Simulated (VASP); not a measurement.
Ti4HO2, 7 atoms in the cell. The cell holds a slab with vacuum, 7 atoms: a = 2.979 Å, b = 2.979 Å, c = 24.328 Å, α = 90.00°, β = 90.00°, γ = 120.00°. 

- Program: VASP 6.6.1
- Task: single point
- Functional: PBE
- Potentials or basis: VASP PAW PBE potentials, release 64 (Ti_sv, O, H)
- Cutoff: 520 eV
- k mesh: 9 × 9 × 1
- Occupations: gaussian, width 0.1 eV
- Spin: collinear spin
- Starting moments: [0.0, 0.0, 0.0, 0.0, 0.0, 0.0, 1.0] μB
- Dipole correction: yes
- Further INCAR settings: ALGO = Normal; EDIFF = 1e-06; NBANDS = 44; NELMDL = -8

Potentials or basis: VASP PAW PBE potentials, release 64 (Ti_sv, O, H).

Launch:

```console
$ cat potpaw_PBE.64/Ti_sv/POTCAR potpaw_PBE.64/O/POTCAR potpaw_PBE.64/H/POTCAR > POTCAR
$ mpirun -np 1 vasp_std > vasp.out
```

Hardware: 1 thread of Intel Xeon 8259CL, on a shared host.

Problem. Estimate the wall time of this run.

Solution. Run time: 22 min on 1 thread of Intel Xeon 8259CL, on a shared host, peak memory 0.5 GiB. Counts: scf iterations 48, k points 12.
